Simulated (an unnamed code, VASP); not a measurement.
**Two plane-wave programs on ZnF2**

```
Zn F
1.0
     2.71235    0.00000    0.00000
    -1.35618    2.34897    0.00000
     0.00000    0.00000   24.00000
Zn F
2 4
Direct
  0.00000 0.00000 0.37035
  0.00000 0.00000 0.62965
  0.00000 0.00000 0.44750
  0.00000 0.00000 0.29320
  0.00000 0.00000 0.55250
  0.00000 0.00000 0.70680
```

Alike in both runs: task single point; functional PBE; dispersion D3(BJ); k mesh 6 × 6 × 1; occupations gaussian, width 0.1 eV; no spin polarisation.

```csv
,VASP,unnamed code
version,VASP 6.6.1,unnamed code
potentials or method,"VASP PAW PBE potentials, release 64 (Zn, F), cutoff 520 eV","scalar-relativistic, plane waves, PAW"
valence electrons in the cell,52,52
```

VASP gave:

| Property | Result |
| --- | --- |
| gap on the k mesh at the Fermi level (eV) | 0.86 |
| least direct gap on the mesh (eV) | 0.86 |
| rms of the force components (eV/Å) | 1.124 |

Problem. Estimate the unnamed code's values.

Solution. gap on the k mesh at the Fermi level (eV): 0.90; least direct gap on the mesh (eV): 0.90; rms of the force components (eV/Å): 1.218.

Atom by atom the forces differ by 0.093 eV/Å (rms over components). The unnamed code's warnings: slab cell height set, structure snapped to symmetry.

The k mesh is coarse, so the values compare programs but aren't converged.

How long it took:

- unnamed code: 13 s of wall time on 1 thread of an Intel Xeon at 2.5 GHz (Skylake/Cascade Lake), started by `dft run input.yaml --threads 1 --pin off --max-ram 2560MiB --backend cpu --events-out ev --progress --plain --runs-dir out`.

Each time is that of a single run on a shared host, so it is rough. A time includes anything else that the run computed. The unnamed code was a development build. These times show the scale of the cost.
